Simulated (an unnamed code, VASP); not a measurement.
# One calculation of Hg, two programs

Contents of INCAR:

```
PREC     = Accurate       # precision mode
ENCUT    = 520            # plane-wave cutoff, eV
EDIFF    = 1E-6           # SCF threshold, eV
ISMEAR   = -1             # smearing method
SIGMA    = 0.1            # smearing width, eV
LREAL    = False          # projectors in reciprocal space
LASPH    = True           # aspherical terms in the spheres
NELM     = 100            # most SCF steps
ALGO     = Normal         # electronic algorithm
ISIF     = 2              # what is computed and relaxed
LWAVE    = False          # write WAVECAR
LCHARG   = False          # write CHGCAR
GGA      = CA             # functional
NBANDS   = 19             # bands
```

Contents of KPOINTS:

```
regular mesh
0
Gamma
  12 12 12
```

The input POSCAR:

```
Hg
1.0
    0.0000000000      2.5561210016      2.5561210016
    2.5561210016      0.0000000000      2.5561210016
    2.5561210016      2.5561210016      0.0000000000
Hg
2
Direct
   -0.1250000000     -0.1250000000     -0.1250000000
    0.1250000000      0.1250000000      0.1250000000
```

Input for the unnamed code:

```yaml
crystal:
  lattice:
    - [0.0, 2.5561210016, 2.5561210016]
    - [2.5561210016, 0.0, 2.5561210016]
    - [2.5561210016, 2.5561210016, 0.0]
  atoms:
    - { symbol: Hg, position: [-0.125, -0.125, -0.125] }
    - { symbol: Hg, position: [0.125, 0.125, 0.125] }
kpoints:
  mp_grid: { grid: [12, 12, 12] }
  band_path:
    path:
      - [0.0, 0.0, 0.0]
      - [0.5, 0.0, 0.5]
      - [0.625, 0.25, 0.625]
      - [0.375, 0.375, 0.75]
      - [0.0, 0.0, 0.0]
      - [0.5, 0.5, 0.5]
      - [0.5, 0.25, 0.75]
      - [0.5, 0.0, 0.5]
    npoints: 8
scf:
  occupations: { method: fermi_dirac, width: 0.1 }
hamiltonian:
  xc: lda
  pseudopotentials: { kind: all_electron, lapw: { basis_error: 0.001 } }
output:
  forces: true
  stress: true
  eigenvalues: true
  populations: true
  dos: { projected: true, de: 0.2, e_range: [-14, 8] }
```

Change from the starting cell: volume scaled by 0.5, LAPW.

Alike in both runs: task single point; functional LDA; k mesh 12 × 12 × 12; occupations fermi-dirac, width 0.1 eV; no spin polarisation.

```csv
,VASP,unnamed code
version,VASP 6.6.1,unnamed code
potentials or method,"VASP PAW LDA potentials, release 64 (Hg), cutoff 520 eV","all-electron LAPW, scalar-relativistic"
```

|  | VASP | unnamed code | unnamed code less VASP |
| --- | --- | --- | --- |
| pressure (GPa) | 170.9 | 159.3 | -11.56 |

LDA's correlation is that of Perdew and Zunger in VASP and of Perdew and Wang (1992) in the unnamed code. Both programs put the cell under a high pressure, so it lies far from rest at this level. The unnamed code ran all-electron here, and VASP with PAW potentials.

Neither program's run includes spin-orbit coupling. Noted on VASP's run: the cell as given lies far from equilibrium.

Run times:

- unnamed code: 97 s of wall time on 1 thread of an Arm Neoverse V1, started by `dft run input.yaml --threads 1 --pin off --max-ram 2048MiB --backend cpu --events-out ev --progress --plain --runs-dir out`.

Each run was timed once on a host shared with other jobs, which can slow it. A time includes anything else that the run computed. The unnamed code was a development build.
